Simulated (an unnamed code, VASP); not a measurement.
**Two plane-wave programs on Re**

```
Re
1.0
     2.66383    0.00000    0.00000
    -1.33192    2.30695    0.00000
     0.00000    0.00000    4.48422
Re
2
Cartesian
  0.0000 1.5380 1.1211
  1.3319 0.7690 3.3632
```

Change from the starting cell: mode 4 frozen in at +0.000 Å, equal normal strain along x and y -0.0400.

Alike in both runs: task single point; functional PBE; k mesh 18 × 18 × 10; occupations gaussian, width 0.15 eV; no spin polarisation.

|  | VASP | unnamed code |
| --- | --- | --- |
| version | VASP 6.6.1 | unnamed code |
| potentials or method | VASP PAW PBE potentials, release 64 (Re) | scalar-relativistic, plane waves, PAW |
| plane-wave cutoff (eV) | 520 | 420 |
| valence electrons in the cell | 14 | 30 |

|  | VASP | unnamed code | unnamed code less VASP |
| --- | --- | --- | --- |
| gap on the k mesh at the Fermi level (eV) | none | none | - |
| pressure (GPa) | 36.6 | 36.4 | -0.15 |
| traceless stress, the component that is largest in VASP (GPa) | -16.93 | -17.04 | -0.111 |

A gap of «none» marks a metal or a gap that the smearing closes. Both programs put the cell under a high pressure, so it lies far from rest at this level. VASP's potentials hold 14 valence electrons a cell and the unnamed code's 30, so a difference there can come from the potentials and not from the codes.

Neither program's run includes spin-orbit coupling.

Time and hardware:

- unnamed code: 4.9 s of wall time on 1 thread of an Arm Neoverse V1, started by `dft run input.yaml --threads 1 --pin off --max-ram 2048MiB --backend cpu --events-out ev --progress --plain --runs-dir out`.

Each run was timed once on a host shared with other jobs, which can slow it. A time includes anything else that the run computed. The unnamed code was a development build.
